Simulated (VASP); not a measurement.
# Bi (Fd-3m) in VASP: single point with PBE

Aim: the single point of Bi with PBE.

Program: VASP 6.6.1. These are calculated values, not measurements. Logs are shortened: lines on timing, memory, paths and dates and some standing lists are left out, and cuts for length are marked.

### 1 The cell of the first run

The structure is cubic, space group Fd-3m (No. 227). Conventional cell: a = 7.165 Å, b = 7.165 Å, c = 7.165 Å, α = 90.00°, β = 90.00°, γ = 90.00°. Within 4.1 Å of Bi (site symmetry -43m) lie 4 Bi at 3.10 Å.

This isn't the form of Bi at room conditions, which is rhombohedral.

### 2 Single point, PBE (45.98 Å³/atom)

The input, INCAR:

```
SYSTEM = Bi
ALGO     = Normal         ! electronic algorithm
EDIFF    = 1E-6           ! SCF threshold, eV
ENCUT    = 500            ! plane-wave cutoff, eV
GGA      = PE             ! functional
GGA_COMPAT= .FALSE.      
ISIF     = 2              ! what is computed and relaxed
ISMEAR   = -1             ! smearing method
LASPH    = .TRUE.         ! aspherical terms in the spheres
LCHARG   = .TRUE.         ! write CHGCAR
LELF     = .TRUE.         ! ELF
LREAL    = .FALSE.        ! projectors in reciprocal space
LVHAR    = .TRUE.       
LWAVE    = .FALSE.        ! write WAVECAR
NBANDS   = 22             ! bands
NELM     = 120            ! most SCF steps
PREC     = Accurate       ! precision mode
SIGMA    = 0.05           ! smearing width, eV
```

The input, KPOINTS:

```
k-points
0
G
  11 11 11
  0 0 0
```

The input, POSCAR:

```
Bi
1.0
    0.0000000000      3.5824620482      3.5824620482
    3.5824620482      0.0000000000      3.5824620482
    3.5824620482      3.5824620482      0.0000000000
Bi
2
Direct
   -0.1250000000     -0.1250000000     -0.1250000000
    0.1250000000      0.1250000000      0.1250000000
```

Potentials or basis: VASP PAW PBE potentials, release 64 (Bi_d).

Started as:

```sh
$ cat potpaw_PBE.64/Bi_d/POTCAR > POTCAR
$ mpirun -np 1 vasp_std > vasp.out
```

OUTCAR:

```text
SYSTEM = Bi
   EDIFF = 1E-6
   ENCUT = 500
   GGA = PE
   ISIF = 2
   ISMEAR = -1
   LASPH = .TRUE.
   LREAL = .FALSE.
   NELM = 120
   PREC = Accurate

 ion  position               nearest neighbor table
   1  0.875  0.875  0.875-   2 3.10   2 3.10   2 3.10   2 3.10
   2  0.125  0.125  0.125-   1 3.10   1 3.10   1 3.10   1 3.10

  LATTYP: Found a face centered cubic cell.
 ALAT       =     7.1649240964

  Lattice vectors:

 A1 = (   0.0000000000,   3.5824620482,   3.5824620482)
 A2 = (   3.5824620482,   0.0000000000,   3.5824620482)
 A3 = (   3.5824620482,   3.5824620482,   0.0000000000)

Analysis of symmetry for initial positions (statically):
=====================================================================
 Subroutine PRICEL returns:
 Original cell was already a primitive cell.

 Routine SETGRP: Setting up the symmetry group for a
 face centered cubic supercell.

 Subroutine GETGRP returns: Found 48 space group operations
 (whereof 12 operations were pure point group operations)
 out of a pool of 48 trial point group operations.

The static configuration has the point symmetry D_3d.
 The point group associated with its full space group is O_h .

Analysis of symmetry for dynamics (positions and initial velocities):
=====================================================================
 Subroutine PRICEL returns:
 Original cell was already a primitive cell.

 Routine SETGRP: Setting up the symmetry group for a
 face centered cubic supercell.

 Subroutine GETGRP returns: Found 48 space group operations
 (whereof 12 operations were pure point group operations)
 out of a pool of 48 trial point group operations.

The dynamic configuration has the point symmetry D_3d.
 The point group associated with its full space group is O_h .

 Subroutine INISYM returns: Found 48 space group operations
 (whereof 12 operations are pure point group operations),
 and found     1 'primitive' translations

----------------------------------------------------------------------------------------

                                     Primitive cell

  volume of cell :      91.9549

  direct lattice vectors                    reciprocal lattice vectors
     0.000000000  3.582462048  3.582462048    -0.139568820  0.139568820  0.139568820
     3.582462048  0.000000000  3.582462048     0.139568820 -0.139568820  0.139568820
     3.582462048  3.582462048  0.000000000     0.139568820  0.139568820 -0.139568820

  length of vectors
[... 80 lines left out ...]
   ENCUT  =  500.0 eV  36.75 Ry    6.06 a.u.   9.24  9.24  9.24*2*pi/ulx,y,z
   NELM   =    120;   NELMIN=  2; NELMDL= -5     # of ELM steps
   EDIFF  = 0.1E-05   stopping-criterion for ELM
   LREAL  =      F    real-space projection
   EDIFFG = 0.1E-04   stopping-criterion for IOM
   NSW    =      0    number of steps for IOM
   IBRION =     -1    ionic relax: 0-MD 1-quasi-New 2-CG
   NFREE  =      0    steps in history (QN), initial steepest desc. (CG)
   ISIF   =      2    stress and relaxation
   ISYM   =      2    0-nonsym 1-usesym 2-fastsym
   POTIM  = 0.5000    time-step for ionic-motion
   TEBEG  =    0.0;   TEEND  =   0.0 temperature during run
   PSTRESS=    0.0 pullay stress
   NELECT =      30.0000    total number of electrons
   NUPDOWN=      -1.0000    fix difference up-down
   EMIN   =  10.00;   EMAX   =-10.00  energy-range for DOS
   EFERMI =   0.00;   METHOD = LEGACY
   ISMEAR =    -1;   SIGMA  =   0.05  broadening in eV -4-tet -1-fermi 0-gaus
   EFERMI_NEDOS =   21; number of points for ismear=-14 and -15
   IALGO  =     38    algorithm
   IMIX   =      4    mixing-type and parameters
     AMIX     =   0.40;   BMIX     =  1.00
     AMIX_MAG =   1.60;   BMIX_MAG =  1.00
  volume/ion in A,a.u.               =      45.98       310.27
  Fermi-wavevector in a.u.,A,eV,Ry     =   1.126999  2.129720 17.281133  1.270127
  Thomas-Fermi vector in A             =   2.263684
   LORBIT       =      0    0 simple, 1 ext, 2 COOP (PROOUT), +10 PAW based schemes
   GGA     = PE    functional components
   LHFCALC =     F    Hartree Fock is set to
   AEXX    =    0.0000 exact exchange contribution
   IVDW    =     0    specifies the selected vdW correction
   LEPSILON=     F    determine dielectric tensor
   LRPA    =     F    only Hartree local field effects (RPA)
 non-spin polarized calculation
  energy-cutoff  :      500.00
  volume of cell :       91.95
 maximum number of plane-waves:      2349
 NGX is ok and might be reduce to    40

 number of electron      30.0000006 magnetization

 Free energy of the ion-electron system (eV)
  ---------------------------------------------------
  ext. energy  EPLUGINS =         0.00000000
  ---------------------------------------------------
  free energy    TOTEN  =        -7.36797280 eV

  energy without entropy =       -7.35754341  energy(sigma->0) =       -7.36275811

 E-fermi :   3.8953     XC(G=0):  -8.0872

 val. band max:        3.8366621469   @ k =   0.4545   0.3636   0.0000
 cond. band min:       3.8986145875   @ k =   0.3636   0.2727   0.0000
 fundamental gap:      0.0619524407
 Fermi energy:         3.8952565839

 k-point     1 :       0.0000    0.0000    0.0000
  band No.  band energies     occupation
      1     -18.8688      2.00000
      2     -18.8688      2.00000
      3     -18.8688      2.00000
      4     -18.8231      2.00000
      5     -18.8231      2.00000
      6     -18.6370      2.00000
[... 589 lines left out ...]
     21      10.1557      0.00000
     22      12.3518      0.00000

 [... further k-points ...]

------------------------ aborting loop because EDIFF is reached ----------------------------------------

  FORCE on cell =-STRESS in cart. coord.  units (eV):
  Direction    XX          YY          ZZ          XY          YZ          ZX
  --------------------------------------------------------------------------------------
  -------------------------------------------------------------------------------------
  Total        0.9161830      0.9161830      0.9161830     -0.0000000     -0.0000000      0.0000000
  in kB       15.9631284     15.9631284     15.9631284     -0.0000000     -0.0000000      0.0000000
  external PRESSURE =      15.9631284 kB  Pullay stress =       0.0000000 kB

 VOLUME and BASIS-vectors are now :
 -----------------------------------------------------------------------------
  energy-cutoff  :      500.00
  volume of cell :       91.95
      direct lattice vectors                 reciprocal lattice vectors
     0.000000000  3.582462048  3.582462048    -0.139568820  0.139568820  0.139568820
     3.582462048  0.000000000  3.582462048     0.139568820 -0.139568820  0.139568820
     3.582462048  3.582462048  0.000000000     0.139568820  0.139568820 -0.139568820

 POSITION                                       TOTAL-FORCE (eV/Angst)
 -----------------------------------------------------------------------------------
      6.26931      6.26931      6.26931        -0.000000     -0.000000     -0.000000
      0.89562      0.89562      0.89562         0.000000      0.000000      0.000000
 -----------------------------------------------------------------------------------
    total drift:                                0.000000      0.000000     -0.000000

  FREE ENERGIE OF THE ION-ELECTRON SYSTEM (eV)
  ---------------------------------------------------
  free  energy   TOTEN  =        -7.3679727982 eV

  energy  without entropy=       -7.3575434141  energy(sigma->0) =       -7.36275811
```

Wall time 2.6 min (1 thread of Intel Xeon 8481C, shared host); peak memory 0.28 GiB.

What came out:

```
Free energy            : -7.3680 eV
Pressure               : 1.6 GPa
Band gap on the k mesh : zero (bands 15 and 16 overlap by 0.65 eV)
```

Caveat: spin-orbit coupling is left out, which moves the levels of the heavy elements.

The gap in the log of VASP goes by the Fermi energy; the results here count the filled bands.